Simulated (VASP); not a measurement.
# Zr2PbO (P4/nmm) in VASP: single point with PBE

Aim: the single point of Zr2PbO with PBE.

All numbers are computed with VASP 6.6.1; they aren't measurements. Logs are shortened: lines on timing, memory, paths and dates and some standing lists are left out, and cuts for length are marked.

### 1 The cell of the first run

It takes space group P4/nmm (No. 129, tetragonal). Conventional cell: a = 4.303 Å, b = 4.303 Å, c = 8.344 Å, α = 90.00°, β = 90.00°, γ = 90.00°. Zr (site symmetry -4m2) has 4 O at 2.21 Å within 2.9 Å. Zr (site symmetry 4mm) has 1 O at 2.26 Å and 5 Pb at 2.99 to 3.05 Å within 3.1 Å. Pb (site symmetry 4mm) has 9 Zr at 2.99 to 3.36 Å and 5 O at 3.10 to 3.67 Å within 3.9 Å. Within 2.9 Å of O (site symmetry 4mm) lie 5 Zr at 2.21 to 2.26 Å.

The cell was built from a structure type or drawn by symmetry, and may not be a known phase.

### 2 Single point, PBE

The input, INCAR:

```
SYSTEM = Zr2PbO
ALGO = Normal ; EDIFF = 1E-6
ENCUT = 520 ; GGA = PE
ISIF = 2 ; ISMEAR = 0
LASPH = .True. ; LCHARG = .False.
LREAL = .False. ; LWAVE = .False.
NBANDS = 54 ; NELM = 60
PREC = Accurate ; SIGMA = 0.1
```

The input, KPOINTS:

```
k-points
0
Gamma
  10 10 6
  0 0 0
```

The input, POSCAR:

```
Zr2PbO
1.0
    4.3028000272      0.0000000000      0.0000000000
    0.0000000000      4.3028000272      0.0000000000
    0.0000000000      0.0000000000      8.3440768067
Zr Pb O
4 2 2
Direct
    0.0000000000      0.0000000000      0.0000000000
    0.5000000000      0.5000000000      0.0000000000
    0.0000000000      0.5000000000      0.6665207368
    0.5000000000      0.0000000000      0.3334792632
    0.0000000000      0.5000000000      0.3086071166
    0.5000000000      0.0000000000      0.6913928834
    0.0000000000      0.5000000000      0.9369763843
    0.5000000000      0.0000000000      0.0630236157
```

Potentials or basis: VASP PAW PBE potentials, release 64 (Zr_sv, Pb_d, O).

Command:

```
cat potpaw_PBE.64/Zr_sv/POTCAR potpaw_PBE.64/Pb_d/POTCAR potpaw_PBE.64/O/POTCAR > POTCAR
mpirun -np 1 vasp_std > vasp.out
```

OUTCAR:

```text
SYSTEM = Zr2PbO
   EDIFF = 1E-6
   ENCUT = 520
   GGA = PE
   ISIF = 2
   ISMEAR = 0
   LASPH = .True.
   LREAL = .False.
   NELM = 60
   PREC = Accurate

 ion  position               nearest neighbor table
   1  0.000  0.000  0.000-   7 2.21   8 2.21   7 2.21   8 2.21   2 3.04   2 3.04   2 3.04   2 3.04
                             5 3.36   6 3.36   5 3.36   6 3.36   4 3.52   4 3.52   3 3.52   3 3.52
   2  0.500  0.500  0.000-   7 2.21   8 2.21   8 2.21   7 2.21   1 3.04   1 3.04   1 3.04   1 3.04
                             5 3.36   5 3.36   6 3.36   6 3.36   3 3.52   4 3.52   3 3.52   4 3.52
   3  0.000  0.500  0.667-   7 2.26   5 2.99   6 3.05   6 3.05   6 3.05   6 3.05   2 3.52   2 3.52
                             1 3.52   1 3.52
   4  0.500  0.000  0.333-   8 2.26   6 2.99   5 3.05   5 3.05   5 3.05   5 3.05   2 3.52   1 3.52
                             1 3.52   2 3.52
   5  0.000  0.500  0.309-   3 2.99   4 3.05   4 3.05   4 3.05   4 3.05   1 3.36   2 3.36   2 3.36
                             1 3.36
   6  0.500  0.000  0.691-   4 2.99   3 3.05   3 3.05   3 3.05   3 3.05   1 3.36   1 3.36   2 3.36
                             2 3.36
   7  0.000  0.500  0.937-   1 2.21   2 2.21   1 2.21   2 2.21   3 2.26
   8  0.500  0.000  0.063-   1 2.21   2 2.21   2 2.21   1 2.21   4 2.26

  LATTYP: Found a simple tetragonal cell.
 ALAT       =     4.3028000272
 C/A-ratio  =     1.9392202180

  Lattice vectors:

 A1 = (   4.3028000272,   0.0000000000,   0.0000000000)
 A2 = (   0.0000000000,   4.3028000272,   0.0000000000)
 A3 = (   0.0000000000,   0.0000000000,   8.3440768067)

Analysis of symmetry for initial positions (statically):
=====================================================================
 Subroutine PRICEL returns:
 Original cell was already a primitive cell.

 Routine SETGRP: Setting up the symmetry group for a
 simple tetragonal supercell.

 Subroutine GETGRP returns: Found 16 space group operations
 (whereof  8 operations were pure point group operations)
 out of a pool of 16 trial point group operations.

The static configuration has the point symmetry D_2d.
 The point group associated with its full space group is D_4h.

Analysis of symmetry for dynamics (positions and initial velocities):
=====================================================================
 Subroutine PRICEL returns:
 Original cell was already a primitive cell.

 Routine SETGRP: Setting up the symmetry group for a
 simple tetragonal supercell.

 Subroutine GETGRP returns: Found 16 space group operations
 (whereof  8 operations were pure point group operations)
 out of a pool of 16 trial point group operations.

The dynamic configuration has the point symmetry D_2d.
 The point group associated with its full space group is D_4h.

 Subroutine INISYM returns: Found 16 space group operations
 (whereof  8 operations are pure point group operations),
 and found     1 'primitive' translations

----------------------------------------------------------------------------------------

                                     Primitive cell

  volume of cell :     154.4830

  direct lattice vectors                    reciprocal lattice vectors
     4.302800027  0.000000000  0.000000000     0.232406803  0.000000000  0.000000000
     0.000000000  4.302800027  0.000000000     0.000000000  0.232406803  0.000000000
     0.000000000  0.000000000  8.344076807     0.000000000  0.000000000  0.119845493

  length of vectors
     4.302800027  4.302800027  8.344076807     0.232406803  0.232406803  0.119845493

  position of ions in fractional coordinates (direct lattice)
     0.000000000  0.000000000  0.000000000
     0.500000000  0.500000000  0.000000000
     0.000000000  0.500000000  0.666520737
     0.500000000  0.000000000  0.333479263
     0.000000000  0.500000000  0.308607117
     0.500000000  0.000000000  0.691392883
     0.000000000  0.500000000  0.936976384
     0.500000000  0.000000000  0.063023616

  ion indices of the primitive-cell ions
   primitive index   ion index
                 1           1
                 2           2
                 3           3
                 4           4
                 5           5
                 6           6
                 7           7
                 8           8

----------------------------------------------------------------------------------------

 KPOINTS: k-points

Automatic generation of k-mesh.
 Grid dimensions read from file:
 generate k-points for:   10   10    6

 Generating k-lattice:

  Cartesian coordinates                     Fractional coordinates (reciprocal lattice)
     0.023240680  0.000000000  0.000000000     0.100000000  0.000000000  0.000000000
     0.000000000  0.023240680  0.000000000     0.000000000  0.100000000  0.000000000
     0.000000000  0.000000000  0.019974249     0.000000000  0.000000000  0.166666667

  Length of vectors
     0.023240680  0.023240680  0.019974249

  Shift w.r.t. Gamma in fractional coordinates (k-lattice)
     0.000000000  0.000000000  0.000000000

 Subroutine IBZKPT returns following result:
 ===========================================

 Found     84 irreducible k-points:

 Following reciprocal coordinates:
            Coordinates               Weight
  0.000000  0.000000  0.000000      1.000000
  0.100000  0.000000  0.000000      4.000000
  0.200000  0.000000  0.000000      4.000000
  0.300000  0.000000  0.000000      4.000000
  0.400000  0.000000  0.000000      4.000000
  0.500000  0.000000  0.000000      2.000000
[... 16 lines left out ...]
  0.100000  0.000000  0.166667      8.000000
  0.200000  0.000000  0.166667      8.000000
 [... further k-points ...]
   k-points           NKPTS =     84   k-points in BZ     NKDIM =     84   number of bands    NBANDS=     54
   number of dos      NEDOS =    301   number of ions     NIONS =      8
   total plane-waves  NPLWV =  65536
   dimension x,y,z NGX =    32 NGY =   32 NGZ =   64
   dimension x,y,z NGXF=    64 NGYF=   64 NGZF=  128
   ions per type =               4   2   2
   NGX,Y,Z   is equivalent  to a cutoff of  12.36, 12.36, 12.75 a.u.
   NGXF,Y,Z  is equivalent  to a cutoff of  24.73, 24.73, 25.50 a.u.
 SYSTEM =  Zr2PbO
   PREC   = accura    normal or accurate (medium, high low for compatibility)
   ISTART =      0    job   : 0-new  1-cont  2-samecut
   ICHARG =      2    charge: 1-file 2-atom 10-const
   ISPIN  =      1    spin polarized calculation?
   LNONCOLLINEAR =      F non collinear calculations
   LSORBIT =      F    spin-orbit coupling
   LASPH  =      T    aspherical Exc in radial PAW
   ENCUT  =  520.0 eV  38.22 Ry    6.18 a.u.   8.00  8.00 15.51*2*pi/ulx,y,z
   NELM   =     60;   NELMIN=  2; NELMDL= -5     # of ELM steps
   EDIFF  = 0.1E-05   stopping-criterion for ELM
   LREAL  =      F    real-space projection
   EDIFFG = 0.1E-04   stopping-criterion for IOM
   NSW    =      0    number of steps for IOM
   IBRION =     -1    ionic relax: 0-MD 1-quasi-New 2-CG
   NFREE  =      0    steps in history (QN), initial steepest desc. (CG)
   ISIF   =      2    stress and relaxation
   ISYM   =      2    0-nonsym 1-usesym 2-fastsym
   POTIM  = 0.5000    time-step for ionic-motion
   TEBEG  =    0.0;   TEEND  =   0.0 temperature during run
   PSTRESS=    0.0 pullay stress
   NELECT =      88.0000    total number of electrons
   NUPDOWN=      -1.0000    fix difference up-down
   EMIN   =  10.00;   EMAX   =-10.00  energy-range for DOS
   EFERMI =   0.00;   METHOD = LEGACY
   ISMEAR =     0;   SIGMA  =   0.10  broadening in eV -4-tet -1-fermi 0-gaus
   EFERMI_NEDOS =   21; number of points for ismear=-14 and -15
   IALGO  =     38    algorithm
   IMIX   =      4    mixing-type and parameters
     AMIX     =   0.40;   BMIX     =  1.00
     AMIX_MAG =   1.60;   BMIX_MAG =  1.00
  volume/ion in A,a.u.               =      19.31       130.31
  Fermi-wavevector in a.u.,A,eV,Ry     =   1.357091  2.564529 25.057781  1.841695
  Thomas-Fermi vector in A             =   2.484038
   LORBIT       =      0    0 simple, 1 ext, 2 COOP (PROOUT), +10 PAW based schemes
   GGA     = PE    functional components
   LHFCALC =     F    Hartree Fock is set to
   AEXX    =    0.0000 exact exchange contribution
   IVDW    =     0    specifies the selected vdW correction
   LEPSILON=     F    determine dielectric tensor
   LRPA    =     F    only Hartree local field effects (RPA)
 non-spin polarized calculation
 Gauss-broadening in eV      SIGMA  =   0.10
  energy-cutoff  :      520.00
  volume of cell :      154.48
 maximum number of plane-waves:      4208
   NGX = 17   NGY = 17   NGZ = 31

 number of electron      88.0000013 magnetization

 Free energy of the ion-electron system (eV)
  ---------------------------------------------------
  ext. energy  EPLUGINS =         0.00000000
  ---------------------------------------------------
  free energy    TOTEN  =       -61.27522511 eV

  energy without entropy =      -61.25148932  energy(sigma->0) =      -61.26335721

 E-fermi :   9.6757     XC(G=0): -11.1968

 val. band max:        9.6725169391   @ k =   0.2000   0.1000   0.3333
 cond. band min:       9.6761351804   @ k =   0.2000   0.0000   0.3333
 fundamental gap:      0.0036182413
 Fermi energy:         9.6756525348

 k-point     1 :       0.0000    0.0000    0.0000
  band No.  band energies     occupation
      1     -40.3746      2.00000
      2     -40.2706      2.00000
      3     -40.2706      2.00000
      4     -40.1791      2.00000
      5     -18.8441      2.00000
      6     -18.8441      2.00000
[... 46 lines left out ...]
     53      11.6117      0.00000
     54      11.9145      0.00000

 k-point     2 :       0.1000    0.0000    0.0000
  band No.  band energies     occupation
      1     -40.3697      2.00000
      2     -40.2706      2.00000
      3     -40.2704      2.00000
      4     -40.1837      2.00000
      5     -18.8567      2.00000
      6     -18.8263      2.00000
[... 46 lines left out ...]
     53      11.5936      0.00000
     54      11.8071      0.00000
[... 1195 lines left out ...]
     53      11.5672      0.00000
     54      11.9676      0.00000

 k-point    24 :       0.2000    0.0000    0.1667
  band No.  band energies     occupation
      1     -40.3557      2.00000
      2     -40.2717      2.00000
      3     -40.2688      2.00000
      4     -40.1969      2.00000
      5     -18.8772      2.00000
      6     -18.7744      2.00000
[... 46 lines left out ...]
     53      11.7806      0.00000
     54      11.8957      0.00000

 [... further k-points ...]

------------------------ aborting loop because EDIFF is reached ----------------------------------------

  FORCE on cell =-STRESS in cart. coord.  units (eV):
  Direction    XX          YY          ZZ          XY          YZ          ZX
  --------------------------------------------------------------------------------------
  -------------------------------------------------------------------------------------
  Total        0.1009115      0.1009115      0.0504098      0.0000000      0.0000000      0.0000000
  in kB        1.0465756      1.0465756      0.5228108      0.0000000      0.0000000      0.0000000
  external PRESSURE =       0.8719873 kB  Pullay stress =       0.0000000 kB

 VOLUME and BASIS-vectors are now :
 -----------------------------------------------------------------------------
  energy-cutoff  :      520.00
  volume of cell :      154.48
      direct lattice vectors                 reciprocal lattice vectors
     4.302800027  0.000000000  0.000000000     0.232406803  0.000000000  0.000000000
     0.000000000  4.302800027  0.000000000     0.000000000  0.232406803  0.000000000
     0.000000000  0.000000000  8.344076807     0.000000000  0.000000000  0.119845493

 POSITION                                       TOTAL-FORCE (eV/Angst)
 -----------------------------------------------------------------------------------
      0.00000      0.00000      0.00000         0.000000     -0.000000     -0.000000
      2.15140      2.15140      0.00000         0.000000      0.000000     -0.000000
      0.00000      2.15140      5.56150        -0.000000     -0.000000     -0.015884
      2.15140      0.00000      2.78258         0.000000     -0.000000      0.015884
      0.00000      2.15140      2.57504         0.000000     -0.000000      0.001714
      2.15140      0.00000      5.76904         0.000000     -0.000000     -0.001714
      0.00000      2.15140      7.81820         0.000000     -0.000000     -0.000085
      2.15140      0.00000      0.52587        -0.000000      0.000000      0.000085
 -----------------------------------------------------------------------------------
    total drift:                                0.000000      0.000000     -0.000000

  FREE ENERGIE OF THE ION-ELECTRON SYSTEM (eV)
  ---------------------------------------------------
  free  energy   TOTEN  =       -61.2752251051 eV

  energy  without entropy=      -61.2514893216  energy(sigma->0) =      -61.26335721
```

Run time: 8 min. Hardware: 1 thread of Intel Xeon Platinum 8488C (Sapphire Rapids), shared host; peak memory 0.64 GiB.

What came out:

- Free energy: -61.2752 eV
- Pressure: 0.1 GPa
- Largest force: 0.016 eV/Å
- Band gap on the k mesh: zero (bands 44 and 45 overlap by 0.64 eV)

Forces on the atoms (eV/Å):
```
Zr   0.000  0.000  0.000
Zr   0.000  0.000  0.000
Zr   0.000  0.000 -0.016
Zr   0.000  0.000  0.016
Pb   0.000  0.000  0.002
Pb   0.000  0.000 -0.002
O    0.000  0.000  0.000
O    0.000  0.000  0.000
```

Levels at points of the mesh, in eV from the Fermi level:
```tsv
k point	band 41	band 42	band 43	band 44	band 45	band 46	band 47	band 48
(0.00, 0.00, 0.00)	-1.02	-0.53	-0.34	-0.34	0.05	0.63	0.63	0.65
(0.50, 0.00, 0.00)	-2.34	-2.34	0.11	0.11	0.63	0.63	0.92	0.92
(0.50, 0.50, 0.00)	-1.40	-1.40	-1.35	-1.35	0.99	0.99	1.28	1.28
(0.00, 0.00, 0.50)	-1.21	-0.96	-0.96	-0.03	-0.03	0.06	0.06	0.57
(0.50, 0.00, 0.50)	-2.28	-2.28	-0.20	-0.20	0.69	0.69	1.07	1.07
(0.50, 0.50, 0.50)	-2.07	-2.07	-0.90	-0.90	1.15	1.15	1.27	1.27
```

Caveat: spin-orbit coupling is left out, which moves the levels of the heavy elements.
